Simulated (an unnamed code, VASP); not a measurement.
**CuSi12O24 in VASP and in the unnamed code**

```
Si O Cu
1.0
    -2.49205    4.31636    5.45000
     4.98410    0.00000    5.45000
     4.98410    8.63271    0.00000
Si O Cu
12 24 1
Direct
  0.08917 0.58329 0.95408
  0.41009 0.91955 0.03800
  0.00600 0.00139 0.25858
  0.08006 0.57788 0.45257
  0.41166 0.91070 0.53642
  0.00736 0.00931 0.76175
  0.60359 0.06160 0.20255
  0.88895 0.43323 0.28185
  0.48376 0.48964 0.50706
  0.60700 0.04428 0.70018
  0.90798 0.44363 0.78785
  0.50981 0.49518 0.02391
  0.30760 0.48887 0.98691
  0.18864 0.03380 0.11158
  0.92115 0.52561 0.10532
  0.56987 0.30135 0.15415
  0.92921 0.19403 0.32401
  0.57409 0.97669 0.08256
  0.30048 0.45949 0.47019
  0.19723 0.02422 0.61905
  0.91992 0.54136 0.61285
  0.55305 0.28704 0.63016
  0.94775 0.20358 0.82381
  0.58618 0.94116 0.58716
  0.82879 0.96311 0.21686
  0.66192 0.52486 0.35990
  0.44424 0.00061 0.35963
  0.07535 0.81236 0.38728
  0.42064 0.67413 0.58064
  0.03718 0.49225 0.33973
  0.83423 0.97803 0.71006
  0.70277 0.55592 0.88683
  0.44680 0.98556 0.85820
  0.05982 0.82101 0.89624
  0.42917 0.68272 0.09840
  0.08409 0.48824 0.82979
  0.53005 0.33963 0.82968
```

Alike in both runs: functional PBE; dispersion D3(BJ); k mesh 2 × 2 × 1; occupations gaussian, width 0.05 eV; collinear spin.

The unnamed code relaxed the structure, and its values are those at the end. VASP's run is a single point on that final structure, the one shown.

|  | VASP | unnamed code |
| --- | --- | --- |
| version | VASP 6.6.1 | unnamed code |
| potentials or method | VASP PAW PBE potentials, release 64 (Si, O, Cu) | scalar-relativistic, plane waves, PAW |
| plane-wave cutoff (eV) | 520 | 420 |
| valence electrons in the cell | 203 | 211 |

```tsv
	VASP	unnamed code	unnamed code less VASP
rms of the force components (eV/Å)	0.011	0.007	-0.0037
net moment per atom (μB)	0.01	0.01	0.000
size of the moment on the site where the two differ most (μB)	0.13	0.05	-0.079
```

Site moments also hang on the region over which each program counts them. VASP's potentials hold 203 valence electrons a cell and the unnamed code's 211, so a difference there can come from the potentials and not from the codes.

The k mesh is coarse, so the values compare programs but aren't converged.

Cost of the runs:

- unnamed code: 141 s of wall time on 4 threads of an Arm Neoverse V1, started by `dft run input.yaml --threads 4 --pin off --max-ram 10240MiB --backend cpu --events-out ev --progress --plain --runs-dir out`.

Each time is that of a single run on a host shared with other jobs, which can slow it. The unnamed code's time covers its whole relaxation, of 11 steps. The unnamed code was a development build. These times show the scale of the cost.
